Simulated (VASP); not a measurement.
# ZrWSe3 (P6mm) in VASP: single point with PBE

Aim: the single point of ZrWSe3 with PBE.

Program: VASP 6.6.1. These are calculated values, not measurements. Logs are shortened: lines on timing, memory, paths and dates and some standing lists are left out, and cuts for length are marked.

## 1. The cell of the first run

It takes space group P6mm (No. 183, hexagonal). Conventional cell: a = 5.661 Å, b = 5.661 Å, c = 5.673 Å, α = 90.00°, β = 90.00°, γ = 120.00°. Zr (site symmetry 6mm) has 1 W at 2.22 Å within 2.9 Å. W (site symmetry 6mm) has 1 Zr at 2.22 Å and 6 Se at 2.90 Å within 3.0 Å. Se (site symmetry 2mm) has 4 Se at 2.83 Å and 2 W at 2.90 Å and 2 Zr at 3.24 Å within 3.7 Å.

The cell was generated, and may not be a known phase.

## 2. Single point, PBE

INCAR

```
PREC     = Accurate       # precision mode
ENCUT    = 500            # plane-wave cutoff, eV
EDIFF    = 1E-6           # SCF threshold, eV
ISMEAR   = 0              # smearing method
SIGMA    = 0.15           # smearing width, eV
LREAL    = F              # projectors in reciprocal space
LASPH    = T              # aspherical terms in the spheres
NELM     = 120            # most SCF steps
ALGO     = Normal         # electronic algorithm
ISIF     = 2              # what is computed and relaxed
LWAVE    = F              # write WAVECAR
LCHARG   = F              # write CHGCAR
GGA      = PE             # functional
NBANDS   = 30             # bands
GGA_COMPAT= F
```

KPOINTS

```
regular mesh
0
Gamma
  3 3 2
```

POSCAR

```
ZrWSe3
1.0
    5.6607654559     -0.0000000032      0.0000000000
   -2.8303827251      4.9023666913      0.0000000000
    0.0000000000      0.0000000000      5.6728405045
Zr W Se
1 1 3
Direct
    0.0000000000      0.0000000000      0.7644796418
    0.0000000000      0.0000000000      0.1551710671
    0.5000000000      0.0000000000      0.0433489671
    0.0000000000      0.5000000000      0.0433489671
    0.5000000000      0.5000000000      0.0433489671
```

Potentials or basis: VASP PAW PBE potentials, release 64 (Zr_sv, W_sv, Se).

Launch:

```sh
$ cat potpaw_PBE.64/Zr_sv/POTCAR potpaw_PBE.64/W_sv/POTCAR potpaw_PBE.64/Se/POTCAR > POTCAR
$ mpirun -np 1 vasp_std > vasp.out
```

OUTCAR:

```text
PREC = Accurate
   ENCUT = 500
   EDIFF = 1E-6
   ISMEAR = 0
   LREAL = F
   LASPH = T
   NELM = 120
   ISIF = 2
   GGA = PE

 ion  position               nearest neighbor table
   1  0.000  0.000  0.764-   2 2.22   4 3.24   4 3.24   3 3.24   3 3.24   5 3.24   5 3.24   2 3.46

   2  0.000  0.000  0.155-   1 2.22   4 2.90   4 2.90   3 2.90   3 2.90   5 2.90   5 2.90   1 3.46

   3  0.500  0.000  0.043-   2 2.90   2 2.90   1 3.24   1 3.24
   4  0.000  0.500  0.043-   2 2.90   2 2.90   1 3.24   1 3.24
   5  0.500  0.500  0.043-   2 2.90   2 2.90   1 3.24   1 3.24

  LATTYP: Found a hexagonal cell.
 ALAT       =     5.6607654559
 C/A-ratio  =     1.0021331123

  Lattice vectors:

 A1 = (   5.6607654559,  -0.0000000032,   0.0000000000)
 A2 = (  -2.8303827251,   4.9023666913,   0.0000000000)
 A3 = (   0.0000000000,   0.0000000000,   5.6728405045)

Analysis of symmetry for initial positions (statically):
=====================================================================
 Subroutine PRICEL returns:
 Original cell was already a primitive cell.

 Routine SETGRP: Setting up the symmetry group for a
 hexagonal supercell.

 Subroutine GETGRP returns: Found 12 space group operations
 (whereof 12 operations were pure point group operations)
 out of a pool of 24 trial point group operations.

The static configuration has the point symmetry C_6v.

Analysis of symmetry for dynamics (positions and initial velocities):
=====================================================================
 Subroutine PRICEL returns:
 Original cell was already a primitive cell.

 Routine SETGRP: Setting up the symmetry group for a
 hexagonal supercell.

 Subroutine GETGRP returns: Found 12 space group operations
 (whereof 12 operations were pure point group operations)
 out of a pool of 24 trial point group operations.

The dynamic configuration has the point symmetry C_6v.

 Subroutine INISYM returns: Found 12 space group operations
 (whereof 12 operations are pure point group operations),
 and found     1 'primitive' translations

----------------------------------------------------------------------------------------

                                     Primitive cell

  volume of cell :     157.4278

  direct lattice vectors                    reciprocal lattice vectors
     5.660765456 -0.000000003  0.000000000     0.176654555  0.101991555  0.000000000
    -2.830382725  4.902366691  0.000000000     0.000000000  0.203983109  0.000000000
     0.000000000  0.000000000  5.672840504     0.000000000  0.000000000  0.176278533

  length of vectors
     5.660765456  5.660765456  5.672840504     0.203983109  0.203983109  0.176278533

  position of ions in fractional coordinates (direct lattice)
     0.000000000  0.000000000  0.764479642
     0.000000000  0.000000000  0.155171067
     0.500000000  0.000000000  0.043348967
     0.000000000  0.500000000  0.043348967
     0.500000000  0.500000000  0.043348967

  ion indices of the primitive-cell ions
   primitive index   ion index
                 1           1
                 2           2
                 3           3
                 4           4
                 5           5

----------------------------------------------------------------------------------------

 KPOINTS: regular mesh

Automatic generation of k-mesh.
 Grid dimensions read from file:
 generate k-points for:    3    3    2

 Generating k-lattice:

  Cartesian coordinates                     Fractional coordinates (reciprocal lattice)
     0.058884852  0.033997185  0.000000000     0.333333333 -0.000000000  0.000000000
     0.000000000  0.067994370  0.000000000     0.000000000  0.333333333  0.000000000
     0.000000000  0.000000000  0.088139266     0.000000000  0.000000000  0.500000000

  Length of vectors
     0.067994370  0.067994370  0.088139266

  Shift w.r.t. Gamma in fractional coordinates (k-lattice)
     0.000000000  0.000000000  0.000000000

 Subroutine IBZKPT returns following result:
 ===========================================

 Found      6 irreducible k-points:

 Following reciprocal coordinates:
            Coordinates               Weight
  0.000000  0.000000  0.000000      1.000000
  0.333333  0.000000  0.000000      6.000000
  0.333333  0.333333  0.000000      2.000000
  0.000000  0.000000  0.500000      1.000000
  0.333333  0.000000  0.500000      6.000000
  0.333333  0.333333  0.500000      2.000000
   k-points           NKPTS =      6   k-points in BZ     NKDIM =      6   number of bands    NBANDS=     30
   number of dos      NEDOS =    301   number of ions     NIONS =      5
   total plane-waves  NPLWV =  74088
   dimension x,y,z NGX =    42 NGY =   42 NGZ =   42
   dimension x,y,z NGXF=    84 NGYF=   84 NGZF=   84
   ions per type =               1   1   3
   NGX,Y,Z   is equivalent  to a cutoff of  12.33, 12.33, 12.31 a.u.
   NGXF,Y,Z  is equivalent  to a cutoff of  24.67, 24.67, 24.62 a.u.
 SYSTEM =  unknown system
   PREC   = accura    normal or accurate (medium, high low for compatibility)
   ISTART =      0    job   : 0-new  1-cont  2-samecut
   ICHARG =      2    charge: 1-file 2-atom 10-const
   ISPIN  =      1    spin polarized calculation?
   LNONCOLLINEAR =      F non collinear calculations
   LSORBIT =      F    spin-orbit coupling
   LASPH  =      T    aspherical Exc in radial PAW
   ENCUT  =  500.0 eV  36.75 Ry    6.06 a.u.  10.32 10.32 10.34*2*pi/ulx,y,z
   NELM   =    120;   NELMIN=  2; NELMDL= -5     # of ELM steps
   EDIFF  = 0.1E-05   stopping-criterion for ELM
   LREAL  =      F    real-space projection
   EDIFFG = 0.1E-04   stopping-criterion for IOM
   NSW    =      0    number of steps for IOM
   IBRION =     -1    ionic relax: 0-MD 1-quasi-New 2-CG
   NFREE  =      0    steps in history (QN), initial steepest desc. (CG)
   ISIF   =      2    stress and relaxation
   ISYM   =      2    0-nonsym 1-usesym 2-fastsym
   POTIM  = 0.5000    time-step for ionic-motion
   TEBEG  =    0.0;   TEEND  =   0.0 temperature during run
   PSTRESS=    0.0 pullay stress
   NELECT =      44.0000    total number of electrons
   NUPDOWN=      -1.0000    fix difference up-down
   EMIN   =  10.00;   EMAX   =-10.00  energy-range for DOS
   EFERMI =   0.00;   METHOD = LEGACY
   ISMEAR =     0;   SIGMA  =   0.15  broadening in eV -4-tet -1-fermi 0-gaus
   EFERMI_NEDOS =   21; number of points for ismear=-14 and -15
   IALGO  =     38    algorithm
   IMIX   =      4    mixing-type and parameters
     AMIX     =   0.40;   BMIX     =  1.00
     AMIX_MAG =   1.60;   BMIX_MAG =  1.00
  volume/ion in A,a.u.               =      31.49       212.48
  Fermi-wavevector in a.u.,A,eV,Ry     =   1.070365  2.022696 15.587938  1.145681
  Thomas-Fermi vector in A             =   2.206073
   LORBIT       =      0    0 simple, 1 ext, 2 COOP (PROOUT), +10 PAW based schemes
   GGA     = PE    functional components
   LHFCALC =     F    Hartree Fock is set to
   AEXX    =    0.0000 exact exchange contribution
   IVDW    =     0    specifies the selected vdW correction
   LEPSILON=     F    determine dielectric tensor
   LRPA    =     F    only Hartree local field effects (RPA)
 non-spin polarized calculation
 Gauss-broadening in eV      SIGMA  =   0.15
  energy-cutoff  :      500.00
  volume of cell :      157.43
 maximum number of plane-waves:      4083
 NGX is ok and might be reduce to    42

 number of electron      44.0000002 magnetization

 Free energy of the ion-electron system (eV)
  ---------------------------------------------------
  ext. energy  EPLUGINS =         0.00000000
  ---------------------------------------------------
  free energy    TOTEN  =       -27.12946413 eV

  energy without entropy =      -27.06599608  energy(sigma->0) =      -27.09773010

 E-fermi :   3.4336     XC(G=0):  -8.4074

 val. band max:        3.3084558763   @ k =   0.0000   0.0000   0.5000
 cond. band min:       3.4557778449   @ k =   0.0000   0.0000   0.0000
 fundamental gap:      0.1473219686
 Fermi energy:         3.4336172472

 k-point     1 :       0.0000    0.0000    0.0000
  band No.  band energies     occupation
      1     -70.3205      2.00000
      2     -45.8322      2.00000
      3     -34.7711      2.00000
      4     -34.7711      2.00000
      5     -34.3971      2.00000
      6     -24.0008      2.00000
[... 22 lines left out ...]
     29       6.3280      0.00000
     30       7.2506      0.00000

 k-point     2 :       0.3333    0.0000    0.0000
  band No.  band energies     occupation
      1     -70.3205      2.00000
      2     -45.8322      2.00000
      3     -34.7713      2.00000
      4     -34.7711      2.00000
      5     -34.3970      2.00000
      6     -24.0021      2.00000
[... 22 lines left out ...]
     29       6.7109      0.00000
     30       7.1459      0.00000

 k-point     3 :       0.3333    0.3333    0.0000
  band No.  band energies     occupation
      1     -70.3204      2.00000
      2     -45.8322      2.00000
      3     -34.7713      2.00000
      4     -34.7713      2.00000
      5     -34.3970      2.00000
      6     -24.0020      2.00000
[... 22 lines left out ...]
     29       6.2837      0.00000
     30       7.0615      0.00000

 k-point     4 :       0.0000    0.0000    0.5000
  band No.  band energies     occupation
      1     -70.3204      2.00000
      2     -45.8333      2.00000
      3     -34.7710      2.00000
      4     -34.7710      2.00000
      5     -34.3850      2.00000
      6     -24.0016      2.00000
[... 22 lines left out ...]
     29       5.8491      0.00000
     30       6.4883      0.00000

 k-point     5 :       0.3333    0.0000    0.5000
  band No.  band energies     occupation
      1     -70.3205      2.00000
      2     -45.8333      2.00000
      3     -34.7712      2.00000
      4     -34.7711      2.00000
      5     -34.3850      2.00000
      6     -24.0029      2.00000
[... 22 lines left out ...]
     29       5.5992      0.00000
     30       6.2945      0.00000

 k-point     6 :       0.3333    0.3333    0.5000
  band No.  band energies     occupation
      1     -70.3204      2.00000
      2     -45.8333      2.00000
      3     -34.7712      2.00000
      4     -34.7712      2.00000
      5     -34.3850      2.00000
      6     -24.0029      2.00000
[... 22 lines left out ...]
     29       5.8613      0.00000
     30       5.8724      0.00000

------------------------ aborting loop because EDIFF is reached ----------------------------------------

  FORCE on cell =-STRESS in cart. coord.  units (eV):
  Direction    XX          YY          ZZ          XY          YZ          ZX
  --------------------------------------------------------------------------------------
  -------------------------------------------------------------------------------------
  Total        0.0740926      0.0740926      0.7609407      0.0000000      0.0000000      0.0000000
  in kB        0.7540568      0.7540568      7.7442587      0.0000000      0.0000000      0.0000000
  external PRESSURE =       3.0841241 kB  Pullay stress =       0.0000000 kB

 VOLUME and BASIS-vectors are now :
 -----------------------------------------------------------------------------
  energy-cutoff  :      500.00
  volume of cell :      157.43
      direct lattice vectors                 reciprocal lattice vectors
     5.660765456 -0.000000003  0.000000000     0.176654555  0.101991555  0.000000000
    -2.830382725  4.902366691  0.000000000     0.000000000  0.203983109  0.000000000
     0.000000000  0.000000000  5.672840504     0.000000000  0.000000000  0.176278533

 POSITION                                       TOTAL-FORCE (eV/Angst)
 -----------------------------------------------------------------------------------
      0.00000      0.00000      4.33677        -0.000000     -0.000000     -0.327618
      0.00000      0.00000      0.88026         0.000000     -0.000000      0.329785
      2.83038     -0.00000      0.24591        -0.000000      0.000000     -0.000723
     -1.41519      2.45118      0.24591        -0.000000     -0.000000     -0.000723
      1.41519      2.45118      0.24591         0.000000     -0.000000     -0.000723
 -----------------------------------------------------------------------------------
    total drift:                                0.000000      0.000000      0.000406

  FREE ENERGIE OF THE ION-ELECTRON SYSTEM (eV)
  ---------------------------------------------------
  free  energy   TOTEN  =       -27.1294641281 eV

  energy  without entropy=      -27.0659960818  energy(sigma->0) =      -27.09773010
```

Wall time 69 s (1 thread of Intel Xeon (Emerald Rapids), shared host); peak memory 0.26 GiB.

What came out:

- Free energy: -27.1295 eV
- Pressure: 0.3 GPa
- Largest force: 0.330 eV/Å
- Band gap on the k mesh: zero (bands 22 and 23 overlap by 0.08 eV)

Forces on the atoms (eV/Å):
```
Zr   0.000  0.000 -0.328
W    0.000  0.000  0.330
Se   0.000  0.000 -0.001
Se   0.000  0.000 -0.001
Se   0.000  0.000 -0.001
```

Levels at points of the mesh, in eV from the Fermi level:
```
           k point  band 19  band 20  band 21  band 22  band 23  band 24  band 25  band 26
(0.00, 0.00, 0.00)    -1.28    -1.28    -0.46     0.02     0.02     0.98     1.30     2.34
(0.00, 0.00, 0.50)    -0.68    -0.26    -0.13     0.10     0.10     0.87     0.98     1.87
```

Caveat: the k points lie up to 0.55 Å⁻¹ apart; spin-orbit coupling is left out, which moves the levels of the heavy elements.

The gap in the log of VASP goes by the Fermi energy; the results here count the filled bands.